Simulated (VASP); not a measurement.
# Dy3Be2Se (P6/mmm) in VASP: single point with PBE

Aim: the single point of Dy3Be2Se with PBE.

All numbers are computed with VASP 6.6.1; they aren't measurements. Logs are shortened: lines on timing, memory, paths and dates and some standing lists are left out, and cuts for length are marked.

### 1 The cell of the first run

Symmetry: P6/mmm, No. 191, hexagonal system. Conventional cell: a = 5.053 Å, b = 5.053 Å, c = 5.658 Å, α = 90.00°, β = 90.00°, γ = 120.00°. Dy (site symmetry -6m2) has 2 Be at 2.83 Å and 3 Dy at 2.92 Å and 3 Se at 2.92 Å within 3.7 Å. Dy (site symmetry 6/mmm) has 2 Se at 2.83 Å and 6 Be at 2.92 Å within 3.7 Å. Within 3.7 Å of Be (site symmetry -6m2) lie 5 Dy at 2.83 to 2.92 Å and 3 Be at 2.92 Å. Se (site symmetry 6/mmm) has 8 Dy at 2.83 to 2.92 Å within 3.7 Å.

### 2 Single point, PBE

POSCAR

```
Dy3Be2Se
1.0
    5.0528905665      0.0000000000      0.0000000000
   -2.5264452832      4.3759315931      0.0000000000
    0.0000000000      0.0000000000      5.6582066773
Dy Be Se
3 2 1
Direct
    0.3333333333      0.6666666667      0.5000000000
    0.6666666667      0.3333333333      0.5000000000
    0.0000000000      0.0000000000      0.0000000000
    0.3333333333      0.6666666667      0.0000000000
    0.6666666667      0.3333333333      0.0000000000
    0.0000000000      0.0000000000      0.5000000000
```

INCAR.step1

```
ALGO = Normal
EDIFF = 1E-6
ENCUT = 520
GGA = PE
GGA_COMPAT = False
ISIF = 2
ISMEAR = 0
LASPH = True
LCHARG = True
LMAXMIX = 6
LORBIT = 11
LREAL = False
LWAVE = False
NBANDS = 28
NEDOS = 2001
NELM = 200
PREC = Accurate
SIGMA = 0.1
```

KPOINTS.step1

```
k-points
0
Gamma
  12 12 8
```

INCAR.step2

```
ALGO = Normal
EDIFF = 1E-6
ENCUT = 520
GGA = PE
GGA_COMPAT = False
ICHARG = 11
ISIF = 2
ISMEAR = -5
LASPH = True
LCHARG = False
LMAXMIX = 6
LORBIT = 10
LREAL = False
LWAVE = False
NEDOS = 1001
NELM = 200
PREC = Accurate
SIGMA = 0.1
```

KPOINTS.step2

```
k-points
0
Gamma
  18 18 12
```

Potentials or basis: VASP PAW PBE potentials, release 64 (Dy_3, Be, Se), 4f in core.

Started as:

```
$ cat potpaw_PBE.64/Dy_3/POTCAR potpaw_PBE.64/Be/POTCAR potpaw_PBE.64/Se/POTCAR > POTCAR
$ cp INCAR.step1 INCAR
$ cp KPOINTS.step1 KPOINTS
$ mpirun -np 1 vasp_std > vasp.out
$ cp INCAR.step2 INCAR
$ cp KPOINTS.step2 KPOINTS
$ mpirun -np 1 vasp_std > vasp.out
```

OUTCAR:

```text
EDIFF = 1E-6
   ENCUT = 520
   GGA = PE
   ICHARG = 11
   ISIF = 2
   ISMEAR = -5
   LASPH = True
   LORBIT = 10
   LREAL = False
   NELM = 200
   PREC = Accurate

 ion  position               nearest neighbor table
   1  0.333  0.667  0.500-   4 2.83   4 2.83   2 2.92   6 2.92   2 2.92   6 2.92   6 2.92   2 2.92

   2  0.667  0.333  0.500-   5 2.83   5 2.83   1 2.92   6 2.92   1 2.92   6 2.92   6 2.92   1 2.92

   3  0.000  0.000  0.000-   6 2.83   6 2.83   4 2.92   5 2.92   4 2.92   5 2.92   5 2.92   4 2.92

   4  0.333  0.667  0.000-   1 2.83   1 2.83   3 2.92   3 2.92   3 2.92
   5  0.667  0.333  0.000-   2 2.83   2 2.83   3 2.92   3 2.92   3 2.92
   6  0.000  0.000  0.500-   3 2.83   3 2.83   1 2.92   2 2.92   1 2.92   2 2.92   2 2.92   1 2.92

  LATTYP: Found a hexagonal cell.
 ALAT       =     5.0528905665
 C/A-ratio  =     1.1197960064

  Lattice vectors:

 A1 = (   5.0528905665,   0.0000000000,   0.0000000000)
 A2 = (  -2.5264452832,   4.3759315931,   0.0000000000)
 A3 = (   0.0000000000,   0.0000000000,   5.6582066773)

Analysis of symmetry for initial positions (statically):
=====================================================================
 Subroutine PRICEL returns:
 Original cell was already a primitive cell.

 Routine SETGRP: Setting up the symmetry group for a
 hexagonal supercell.

 Subroutine GETGRP returns: Found 24 space group operations
 (whereof 24 operations were pure point group operations)
 out of a pool of 24 trial point group operations.

The static configuration has the point symmetry D_6h.

Analysis of symmetry for dynamics (positions and initial velocities):
=====================================================================
 Subroutine PRICEL returns:
 Original cell was already a primitive cell.

 Routine SETGRP: Setting up the symmetry group for a
 hexagonal supercell.

 Subroutine GETGRP returns: Found 24 space group operations
 (whereof 24 operations were pure point group operations)
 out of a pool of 24 trial point group operations.

The dynamic configuration has the point symmetry D_6h.

 Subroutine INISYM returns: Found 24 space group operations
 (whereof 24 operations are pure point group operations),
 and found     1 'primitive' translations

[... 106 lines left out ...]
   EDIFFG = 0.1E-04   stopping-criterion for IOM
   NSW    =      0    number of steps for IOM
   IBRION =     -1    ionic relax: 0-MD 1-quasi-New 2-CG
   NFREE  =      0    steps in history (QN), initial steepest desc. (CG)
   ISIF   =      2    stress and relaxation
   ISYM   =      2    0-nonsym 1-usesym 2-fastsym
   POTIM  = 0.5000    time-step for ionic-motion
   TEBEG  =    0.0;   TEEND  =   0.0 temperature during run
   PSTRESS=    0.0 pullay stress
   NELECT =      37.0000    total number of electrons
   NUPDOWN=      -1.0000    fix difference up-down
   EMIN   =  10.00;   EMAX   =-10.00  energy-range for DOS
   EFERMI =   0.00;   METHOD = LEGACY
   ISMEAR =    -5;   SIGMA  =   0.10  broadening in eV -4-tet -1-fermi 0-gaus
   EFERMI_NEDOS =   21; number of points for ismear=-14 and -15
   IALGO  =     38    algorithm
   IMIX   =      4    mixing-type and parameters
     AMIX     =   0.40;   BMIX     =  1.00
     AMIX_MAG =   1.60;   BMIX_MAG =  1.00
  volume/ion in A,a.u.               =      20.85       140.71
  Fermi-wavevector in a.u.,A,eV,Ry     =   1.090718  2.061157 16.186374  1.189665
  Thomas-Fermi vector in A             =   2.226948
   LORBIT       =     10    0 simple, 1 ext, 2 COOP (PROOUT), +10 PAW based schemes
   GGA     = PE    functional components
   LHFCALC =     F    Hartree Fock is set to
   AEXX    =    0.0000 exact exchange contribution
   IVDW    =     0    specifies the selected vdW correction
   LEPSILON=     F    determine dielectric tensor
   LRPA    =     F    only Hartree local field effects (RPA)
 non-spin polarized calculation
 Fermi weights with tetrahedron method with Bloechl corrections
  energy-cutoff  :      520.00
  volume of cell :      125.11
 maximum number of plane-waves:      3408
 NGX is ok and might be reduce to    40

 number of electron      37.0000002 magnetization

 Free energy of the ion-electron system (eV)
  ---------------------------------------------------
  ext. energy  EPLUGINS =         0.00000000
  ---------------------------------------------------
  free energy    TOTEN  =       -25.13975769 eV

  energy without entropy =      -25.13975769  energy(sigma->0) =      -25.13975769

 E-fermi :   4.6088     XC(G=0): -10.2435

 val. band max:        4.6180447542   @ k =   0.4444   0.0000   0.2500
 cond. band min:       4.5603767977   @ k =   0.0556   0.0000   0.0000
 fundamental gap:     -0.0576679565
 Fermi energy:         4.6088118884

 k-point     1 :       0.0000    0.0000    0.0000
  band No.  band energies     occupation
      1     -19.7585      2.00000
      2     -19.7585      2.00000
      3     -19.1232      2.00000
      4     -18.9958      2.00000
      5     -18.9958      2.00000
      6     -18.8783      2.00000
[... 589 lines left out ...]
     21       5.4694      0.00000
     22       5.5099      0.00000

 [... further k-points ...]
[... 5 lines left out ...]
  --------------------------------------------------------------------------------------
  -------------------------------------------------------------------------------------
  Total        0.2970262      0.2970262      0.0742797      0.0000000      0.0000000     -0.0000000
  in kB        3.8037858      3.8037858      0.9512433      0.0000000      0.0000000     -0.0000000
  external PRESSURE =       2.8529383 kB  Pullay stress =       0.0000000 kB

 VOLUME and BASIS-vectors are now :
 -----------------------------------------------------------------------------
  energy-cutoff  :      520.00
  volume of cell :      125.11
      direct lattice vectors                 reciprocal lattice vectors
     5.052890567  0.000000000  0.000000000     0.197906522  0.114261384  0.000000000
    -2.526445283  4.375931593  0.000000000     0.000000000  0.228522768  0.000000000
     0.000000000  0.000000000  5.658206677     0.000000000  0.000000000  0.176734442

 POSITION                                       TOTAL-FORCE (eV/Angst)
 -----------------------------------------------------------------------------------
     -0.00000      2.91729      2.82910        -0.000000     -0.000000      0.000000
      2.52645      1.45864      2.82910         0.000000     -0.000000      0.000000
      0.00000      0.00000      0.00000         0.000000     -0.000000      0.000000
     -0.00000      2.91729      0.00000         0.000000     -0.000000      0.000000
      2.52645      1.45864      0.00000         0.000000      0.000000     -0.000000
      0.00000      0.00000      2.82910         0.000000     -0.000000      0.000000
 -----------------------------------------------------------------------------------
    total drift:                                0.000000     -0.000000     -0.000000

  FREE ENERGIE OF THE ION-ELECTRON SYSTEM (eV)
  ---------------------------------------------------
  free  energy   TOTEN  =       -25.1397576896 eV

  energy  without entropy=      -25.1397576896  energy(sigma->0) =      -25.13975769

 total charge

# of ion       s       p       d       tot
------------------------------------------
    1        0.369   6.473   1.526   8.368
    2        0.369   6.473   1.526   8.368
    3        0.287   6.481   1.213   7.981
    4        0.415   0.432   0.000   0.847
    5        0.415   0.432   0.000   0.847
    6        1.436   2.426   0.076   3.939
--------------------------------------------------
tot          3.292  22.717   4.343  30.351
```

OUTCAR.step1:

```text
EDIFF = 1E-6
   ENCUT = 520
   GGA = PE
   ISIF = 2
   ISMEAR = 0
   LASPH = True
[... 991 lines left out ...]

  FREE ENERGIE OF THE ION-ELECTRON SYSTEM (eV)
  ---------------------------------------------------
  free  energy   TOTEN  =       -25.1449719890 eV

  energy  without entropy=      -25.1296184581  energy(sigma->0) =      -25.13729522

 total charge

# of ion       s       p       d       tot
------------------------------------------
    1        0.369   6.473   1.528   8.370
    2        0.369   6.473   1.528   8.370
    3        0.287   6.481   1.213   7.981
    4        0.415   0.432   0.000   0.846
    5        0.415   0.432   0.000   0.846
    6        1.437   2.426   0.076   3.939
--------------------------------------------------
tot          3.291  22.717   4.345  30.353
```

It took 6.4 min on 1 thread of Intel Xeon 6975P-C (Granite Rapids), shared host; peak memory 0.79 GiB.

Results:

| Item | Value |
| --- | --- |
| Valence electrons inside the program's atomic spheres | Dy 8.37, 7.98 (each value once); Be 0.85; Se 3.94 |

Caveat: spin-orbit coupling is left out, which moves the levels of the heavy elements; the 4f electrons are frozen in the core, so they carry no moment and show no levels; the run has no spin polarisation; tetrahedron occupations give inexact forces and stress in metals. Spin polarisation is off, so any magnetic state and its effect on volume and gap are missing.
